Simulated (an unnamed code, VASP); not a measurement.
One calculation of Na3SF, two programs

```
F S Na
1.0
     5.24904    0.00000    0.00000
     0.00000    5.24904    0.00000
     0.00000    0.00000    5.24904
F S Na
1 1 3
Direct
  0.00000 0.00000 0.00000
  0.50000 0.50000 0.50000
  0.50000 0.50000 0.00000
  0.50000 0.00000 0.50000
  0.00000 0.50000 0.50000
```

Alike in both runs: task single point; functional r2SCAN; k mesh 4 × 4 × 4; no spin polarisation.

|  | VASP | unnamed code |
| --- | --- | --- |
| version | VASP 6.6.1 | unnamed code |
| potentials or method | VASP PAW PBE potentials, release 64 (F, S, Na_pv) | plane waves, PAW |
| plane-wave cutoff (eV) | 660 | 500 |
| occupations | gaussian, width 0.01 eV | fixed |
| valence electrons in the cell | 34 | 40 |

VASP gave:

```
gap on the k mesh at the Fermi level (eV) : 3.08
pressure (GPa)                            : -1.2
```

Q: Which values does the unnamed code return?

A: gap on the k mesh at the Fermi level (eV): 3.09; pressure (GPa): -1.1.

VASP's potentials were made for PBE, not for r2SCAN. VASP's potentials hold 34 valence electrons a cell and the unnamed code's 40, so a difference there can come from the potentials and not from the codes.

Cost of the runs:

|  | VASP | unnamed code |
| --- | --- | --- |
| wall time | not given | 4.1 s |
| run on | 1 core | 2 threads |
| processor | Intel Xeon 8481C | Arm Neoverse V1 |
| launch command | `mpirun -np 1 vasp_std > vasp.out` | `dft run input.yaml --threads 2 --pin off --max-ram 3686MiB --backend cpu --events-out ev --progress --plain --runs-dir out` |

Each time is that of a single run on a shared host, so it is rough. A time includes anything else that the run computed. The unnamed code was a development build.
